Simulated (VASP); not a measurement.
## WSe2: relaxation of cell and atoms with PBEsol

WSe2:

```
W Se
1.0
     3.29000    0.00000    0.00000
    -1.64500    2.84922    0.00000
     0.00000    0.00000   12.97000
W Se
2 4
Direct
  0.33333 0.66667 0.25000
  0.66667 0.33333 0.75000
  0.33333 0.66667 0.62100
  0.66667 0.33333 0.12100
  0.33333 0.66667 0.87900
  0.66667 0.33333 0.37900
```

```
Program                : VASP 6.6.1
Task                   : relaxation of cell and atoms
Functional             : PBEsol
Potentials or basis    : VASP PAW PBE potentials, release 64 (W_sv, Se)
Cutoff                 : 600 eV
k mesh                 : 10 × 10 × 4
Occupations            : fermi-dirac, width 0.08 eV
Spin                   : no spin polarisation
Dipole correction      : no
Further INCAR settings : ALGO = Normal; EDIFF = 1e-06; IBRION = 2; EDIFFG = -0.002; NSW = 100; ISIF = 3
```

The relaxed volume is 20.47 Å³/atom and the relaxed cell is a = 3.274 Å, b = 3.274 Å, c = 13.233 Å, α = 90.00°, β = 90.00°, γ = 120.00°. The space group after relaxing (to 0.1 Å) is P6_3/mmc (No. 194), the energy gained by relaxing is 1.4 meV/atom and the ionic steps are 14. The pressure after relaxing is 0.0 GPa. The band gap on the k mesh is 1.06 eV (least direct gap 1.85 eV).

Step by step:
```tsv
step	energy change (eV)	largest force (eV/Å)	pressure (GPa)	volume (Å³)
1	0.0000	0.0718	-0.83	121.58
2	0.0009	0.1618	1.58	119.75
3	-0.0036	0.0370	0.29	120.71
4	-0.0051	0.0723	0.03	120.78
5	-0.0052	0.0501	0.07	120.76
6	-0.0057	0.0461	0.07	120.91
7	-0.0068	0.0335	0.04	121.33
8	-0.0082	0.0086	0.01	122.19
9	-0.0076	0.0414	0.00	123.91
10	-0.0084	0.0121	0.01	122.82
11	-0.0079	0.0636	-0.32	123.11
12	-0.0084	0.0011	-0.05	122.87
13	-0.0083	0.0111	0.19	122.67
14	-0.0084	0.0014	0.00	122.83
```

Final structure:
```
W Se
1.0
     3.27383    0.00000    0.00000
    -1.63691    2.83522    0.00000
     0.00000    0.00000   13.23341
W Se
2 4
Direct
  0.33333 0.66667 0.25000
  0.66667 0.33333 0.75000
  0.33333 0.66667 0.62331
  0.66667 0.33333 0.12331
  0.33333 0.66667 0.87669
  0.66667 0.33333 0.37669
```

Levels at points of the mesh, in eV from the valence-band top:
| k point | band 22 | band 23 | band 24 | band 25 | band 26 | band 27 | band 28 | band 29 | band 30 | band 31 |
| --- | --- | --- | --- | --- | --- | --- | --- | --- | --- | --- |
| (0.00, 0.00, 0.00) | -1.37 | -1.37 | -1.18 | -1.08 | 0.00 | 2.79 | 2.79 | 2.83 | 2.83 | 2.92 |
| (0.50, 0.00, 0.00) | -2.36 | -1.34 | -1.22 | -1.18 | -0.98 | 2.28 | 2.31 | 2.42 | 2.77 | 3.06 |
| (0.00, 0.00, 0.50) | -1.39 | -1.39 | -1.39 | -0.24 | -0.24 | 2.80 | 2.80 | 2.80 | 2.80 | 3.01 |
| (0.50, 0.00, 0.50) | -2.47 | -1.27 | -1.27 | -1.08 | -1.08 | 2.29 | 2.29 | 2.62 | 2.62 | 3.44 |

Run time: 12 min on 1 thread of AMD EPYC 9R45 96-Core Processor (Zen 5), with other jobs on the host, peak memory 0.37 GiB.

Caveat: the PAW data sets were made with another functional, which shifts forces and pressure a little; spin-orbit coupling is left out, which moves the levels of the heavy elements; this functional lacks dispersion, which binds layers or chains, so the pressure and a relaxed spacing across them are unreliable. A k mesh can miss the band edges.
